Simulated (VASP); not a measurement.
# CuI (F-43m) in VASP: single point with PBE

Aim: the single point of CuI with PBE.

Everything below comes from runs of VASP 6.6.1. Logs are shortened: lines on timing, memory, paths and dates and some standing lists are left out, and cuts for length are marked.

### Step 1. The cell of the first run

Symmetry: F-43m, No. 216, cubic system. The conventional cell has a = 6.079 Å, b = 6.079 Å, c = 6.079 Å, α = 90.00°, β = 90.00°, γ = 90.00°. Cu (site symmetry -43m) has 4 I at 2.63 Å within 3.5 Å. I (site symmetry -43m) has 4 Cu at 2.63 Å within 3.5 Å.

### Step 2. Single point, PBE

INCAR reads:

```
SYSTEM = CuI
PREC     = Accurate       ! precision mode
ENCUT    = 600            ! plane-wave cutoff, eV
EDIFF    = 1E-6           ! SCF threshold, eV
ISMEAR   = 0              ! smearing method
SIGMA    = 0.02           ! smearing width, eV
LREAL    = .FALSE.        ! projectors in reciprocal space
LASPH    = .TRUE.         ! aspherical terms in the spheres
NELM     = 120            ! most SCF steps
ALGO     = Normal         ! electronic algorithm
ISIF     = 2              ! what is computed and relaxed
LWAVE    = .FALSE.        ! write WAVECAR
LCHARG   = .FALSE.        ! write CHGCAR
GGA      = PE             ! functional
NBANDS   = 16             ! bands
GGA_COMPAT= .FALSE.
```

KPOINTS reads:

```
Automatic mesh
0
G
  8 8 8
  0 0 0
```

POSCAR reads:

```
CuI
1.0
    0.0000000000      3.0395399513      3.0395399513
    3.0395399513      0.0000000000      3.0395399513
    3.0395399513      3.0395399513      0.0000000000
Cu I
1 1
Direct
    0.2500000000      0.2500000000      0.2500000000
    0.0000000000      0.0000000000      0.0000000000
```

Potentials or basis: VASP PAW PBE potentials, release 64 (Cu, I).

Run with:

```bash
$ cat potpaw_PBE.64/Cu/POTCAR potpaw_PBE.64/I/POTCAR > POTCAR
$ mpirun -np 1 vasp_std > vasp.out
```

OUTCAR:

```text
SYSTEM = CuI
   PREC = Accurate
   ENCUT = 600
   EDIFF = 1E-6
   ISMEAR = 0
   LREAL = .FALSE.
   LASPH = .TRUE.
   NELM = 120
   ISIF = 2
   GGA = PE

 ion  position               nearest neighbor table
   1  0.250  0.250  0.250-   2 2.63   2 2.63   2 2.63   2 2.63
   2  0.000  0.000  0.000-   1 2.63   1 2.63   1 2.63   1 2.63

  LATTYP: Found a face centered cubic cell.
 ALAT       =     6.0790799026

  Lattice vectors:

 A1 = (   0.0000000000,   3.0395399513,   3.0395399513)
 A2 = (   3.0395399513,   0.0000000000,   3.0395399513)
 A3 = (   3.0395399513,   3.0395399513,   0.0000000000)

Analysis of symmetry for initial positions (statically):
=====================================================================
 Subroutine PRICEL returns:
 Original cell was already a primitive cell.

 Routine SETGRP: Setting up the symmetry group for a
 face centered cubic supercell.

 Subroutine GETGRP returns: Found 24 space group operations
 (whereof 24 operations were pure point group operations)
 out of a pool of 48 trial point group operations.

The static configuration has the point symmetry T_d .

Analysis of symmetry for dynamics (positions and initial velocities):
=====================================================================
 Subroutine PRICEL returns:
 Original cell was already a primitive cell.

 Routine SETGRP: Setting up the symmetry group for a
 face centered cubic supercell.

 Subroutine GETGRP returns: Found 24 space group operations
 (whereof 24 operations were pure point group operations)
 out of a pool of 48 trial point group operations.

The dynamic configuration has the point symmetry T_d .

 Subroutine INISYM returns: Found 24 space group operations
 (whereof 24 operations are pure point group operations),
 and found     1 'primitive' translations

----------------------------------------------------------------------------------------

                                     Primitive cell

  volume of cell :      56.1634

  direct lattice vectors                    reciprocal lattice vectors
     0.000000000  3.039539951  3.039539951    -0.164498578  0.164498578  0.164498578
     3.039539951  0.000000000  3.039539951     0.164498578 -0.164498578  0.164498578
     3.039539951  3.039539951  0.000000000     0.164498578  0.164498578 -0.164498578

  length of vectors
     4.298558623  4.298558623  4.298558623     0.284919895  0.284919895  0.284919895

  position of ions in fractional coordinates (direct lattice)
     0.250000000  0.250000000  0.250000000
     0.000000000  0.000000000  0.000000000

  ion indices of the primitive-cell ions
   primitive index   ion index
                 1           1
                 2           2

----------------------------------------------------------------------------------------

 KPOINTS: Automatic mesh

Automatic generation of k-mesh.
 Grid dimensions read from file:
 generate k-points for:    8    8    8

 Generating k-lattice:

  Cartesian coordinates                     Fractional coordinates (reciprocal lattice)
    -0.020562322  0.020562322  0.020562322     0.125000000  0.000000000  0.000000000
     0.020562322 -0.020562322  0.020562322     0.000000000  0.125000000  0.000000000
     0.020562322  0.020562322 -0.020562322     0.000000000  0.000000000  0.125000000

  Length of vectors
     0.035614987  0.035614987  0.035614987

  Shift w.r.t. Gamma in fractional coordinates (k-lattice)
     0.000000000  0.000000000  0.000000000

 Subroutine IBZKPT returns following result:
 ===========================================

 Found     29 irreducible k-points:

 Following reciprocal coordinates:
            Coordinates               Weight
  0.000000  0.000000  0.000000      1.000000
  0.125000  0.000000  0.000000      8.000000
  0.250000  0.000000  0.000000      8.000000
  0.375000  0.000000  0.000000      8.000000
  0.500000  0.000000  0.000000      4.000000
  0.125000  0.125000  0.000000      6.000000
[... 16 lines left out ...]
  0.500000  0.250000  0.125000     48.000000
 -0.375000  0.250000  0.125000     24.000000
 [... further k-points ...]
   k-points           NKPTS =     29   k-points in BZ     NKDIM =     29   number of bands    NBANDS=     16
   number of dos      NEDOS =    301   number of ions     NIONS =      2
   total plane-waves  NPLWV =  46656
   dimension x,y,z NGX =    36 NGY =   36 NGZ =   36
   dimension x,y,z NGXF=    72 NGYF=   72 NGZF=   72
   ions per type =               1   1
   NGX,Y,Z   is equivalent  to a cutoff of  13.92, 13.92, 13.92 a.u.
   NGXF,Y,Z  is equivalent  to a cutoff of  27.85, 27.85, 27.85 a.u.
 SYSTEM =  CuI
   PREC   = accura    normal or accurate (medium, high low for compatibility)
   ISTART =      0    job   : 0-new  1-cont  2-samecut
   ICHARG =      2    charge: 1-file 2-atom 10-const
   ISPIN  =      1    spin polarized calculation?
   LNONCOLLINEAR =      F non collinear calculations
   LSORBIT =      F    spin-orbit coupling
   LASPH  =      T    aspherical Exc in radial PAW
   ENCUT  =  600.0 eV  44.10 Ry    6.64 a.u.   8.59  8.59  8.59*2*pi/ulx,y,z
   NELM   =    120;   NELMIN=  2; NELMDL= -5     # of ELM steps
   EDIFF  = 0.1E-05   stopping-criterion for ELM
   LREAL  =      F    real-space projection
   EDIFFG = 0.1E-04   stopping-criterion for IOM
   NSW    =      0    number of steps for IOM
   IBRION =     -1    ionic relax: 0-MD 1-quasi-New 2-CG
   NFREE  =      0    steps in history (QN), initial steepest desc. (CG)
   ISIF   =      2    stress and relaxation
   ISYM   =      2    0-nonsym 1-usesym 2-fastsym
   POTIM  = 0.5000    time-step for ionic-motion
   TEBEG  =    0.0;   TEEND  =   0.0 temperature during run
   PSTRESS=    0.0 pullay stress
   NELECT =      18.0000    total number of electrons
   NUPDOWN=      -1.0000    fix difference up-down
   EMIN   =  10.00;   EMAX   =-10.00  energy-range for DOS
   EFERMI =   0.00;   METHOD = LEGACY
   ISMEAR =     0;   SIGMA  =   0.02  broadening in eV -4-tet -1-fermi 0-gaus
   EFERMI_NEDOS =   21; number of points for ismear=-14 and -15
   IALGO  =     38    algorithm
   IMIX   =      4    mixing-type and parameters
     AMIX     =   0.40;   BMIX     =  1.00
     AMIX_MAG =   1.60;   BMIX_MAG =  1.00
  volume/ion in A,a.u.               =      28.08       189.50
  Fermi-wavevector in a.u.,A,eV,Ry     =   1.120335  2.117126 17.077352  1.255150
  Thomas-Fermi vector in A             =   2.256980
   LORBIT       =      0    0 simple, 1 ext, 2 COOP (PROOUT), +10 PAW based schemes
   GGA     = PE    functional components
   LHFCALC =     F    Hartree Fock is set to
   AEXX    =    0.0000 exact exchange contribution
   IVDW    =     0    specifies the selected vdW correction
   LEPSILON=     F    determine dielectric tensor
   LRPA    =     F    only Hartree local field effects (RPA)
 non-spin polarized calculation
 Gauss-broadening in eV      SIGMA  =   0.02
  energy-cutoff  :      600.00
  volume of cell :       56.16
 maximum number of plane-waves:      1895
 NGX is ok and might be reduce to    36

 number of electron      18.0000008 magnetization

 Free energy of the ion-electron system (eV)
  ---------------------------------------------------
  ext. energy  EPLUGINS =         0.00000000
  ---------------------------------------------------
  free energy    TOTEN  =        -5.56257010 eV

  energy without entropy =       -5.56257010  energy(sigma->0) =       -5.56257010

 E-fermi :   4.4578     XC(G=0):  -8.9002

 val. band max:        4.3451156320   @ k =   0.0000   0.0000   0.0000
 cond. band min:       5.4675389254   @ k =   0.0000   0.0000   0.0000
 fundamental gap:      1.1224232934
 Fermi energy:         4.4578465752

 k-point     1 :       0.0000    0.0000    0.0000
  band No.  band energies     occupation
      1      -9.6241      2.00000
      2       0.7419      2.00000
      3       0.7419      2.00000
      4       0.7419      2.00000
      5       2.5270      2.00000
      6       2.5270      2.00000
[... 8 lines left out ...]
     15      13.9078      0.00000
     16      13.9078      0.00000

 k-point     2 :       0.1250    0.0000    0.0000
  band No.  band energies     occupation
      1      -9.5531      2.00000
      2       0.4465      2.00000
      3       0.7472      2.00000
      4       0.7472      2.00000
      5       2.5210      2.00000
      6       2.5210      2.00000
[... 8 lines left out ...]
     15      13.2599      0.00000
     16      13.2670      0.00000

 k-point     3 :       0.2500    0.0000    0.0000
  band No.  band energies     occupation
      1      -9.3714      2.00000
      2      -0.2502      2.00000
      3       0.7571      2.00000
      4       0.7571      2.00000
      5       2.5182      2.00000
      6       2.5182      2.00000
[... 8 lines left out ...]
     15      13.0595      0.00000
     16      13.2659      0.00000

 k-point     4 :       0.3750    0.0000    0.0000
  band No.  band energies     occupation
      1      -9.1725      2.00000
      2      -0.9183      2.00000
      3       0.7622      2.00000
      4       0.7622      2.00000
      5       2.5374      2.00000
      6       2.5374      2.00000
[... 8 lines left out ...]
     15      13.9660      0.00000
     16      13.9660      0.00000
[... 324 lines left out ...]
 k-point    22 :       0.3750    0.2500    0.1250
  band No.  band energies     occupation
      1      -9.2306      2.00000
      2      -0.4504      2.00000
      3       0.5248      2.00000
      4       0.7409      2.00000
      5       2.4592      2.00000
      6       2.5635      2.00000
[... 8 lines left out ...]
     15      14.5955      0.00000
     16      15.6414      0.00000

 k-point    23 :       0.5000    0.2500    0.1250
  band No.  band energies     occupation
      1      -9.0656      2.00000
      2      -0.7879      2.00000
      3       0.3022      2.00000
      4       0.7259      2.00000
      5       2.4816      2.00000
      6       2.5421      2.00000
[... 8 lines left out ...]
     15      14.9660      0.00000
     16      15.8002      0.00000

 k-point    24 :      -0.3750    0.2500    0.1250
  band No.  band energies     occupation
      1      -8.9933      2.00000
      2      -0.9312      2.00000
      3       0.2055      2.00000
      4       0.7125      2.00000
      5       2.4643      2.00000
      6       2.5382      2.00000
[... 8 lines left out ...]
     15      15.0750      0.00000
     16      15.6233      0.00000

 [... further k-points ...]

------------------------ aborting loop because EDIFF is reached ----------------------------------------

  FORCE on cell =-STRESS in cart. coord.  units (eV):
  Direction    XX          YY          ZZ          XY          YZ          ZX
  --------------------------------------------------------------------------------------
  -------------------------------------------------------------------------------------
  Total       -0.0087676     -0.0087676     -0.0087676     -0.0000000     -0.0000000     -0.0000000
  in kB       -0.2501146     -0.2501146     -0.2501146     -0.0000000     -0.0000000     -0.0000000
  external PRESSURE =      -0.2501146 kB  Pullay stress =       0.0000000 kB

 VOLUME and BASIS-vectors are now :
 -----------------------------------------------------------------------------
  energy-cutoff  :      600.00
  volume of cell :       56.16
      direct lattice vectors                 reciprocal lattice vectors
     0.000000000  3.039539951  3.039539951    -0.164498578  0.164498578  0.164498578
     3.039539951  0.000000000  3.039539951     0.164498578 -0.164498578  0.164498578
     3.039539951  3.039539951  0.000000000     0.164498578  0.164498578 -0.164498578

 POSITION                                       TOTAL-FORCE (eV/Angst)
 -----------------------------------------------------------------------------------
      1.51977      1.51977      1.51977        -0.000000      0.000000     -0.000000
      0.00000      0.00000      0.00000         0.000000     -0.000000      0.000000
 -----------------------------------------------------------------------------------
    total drift:                                0.000000      0.000000      0.000000

  FREE ENERGIE OF THE ION-ELECTRON SYSTEM (eV)
  ---------------------------------------------------
  free  energy   TOTEN  =        -5.5625701036 eV

  energy  without entropy=       -5.5625701036  energy(sigma->0) =       -5.56257010
```

It took 45 s on 1 thread of Intel Xeon (Emerald Rapids), shared host; peak memory 0.22 GiB.

Results:

| Quantity | Value |
| --- | --- |
| Free energy | -5.5626 eV |
| Pressure | 0.0 GPa |
| Band gap on the k mesh | 1.12 eV |

Caveat: spin-orbit coupling is left out, which moves the levels of the heavy elements.
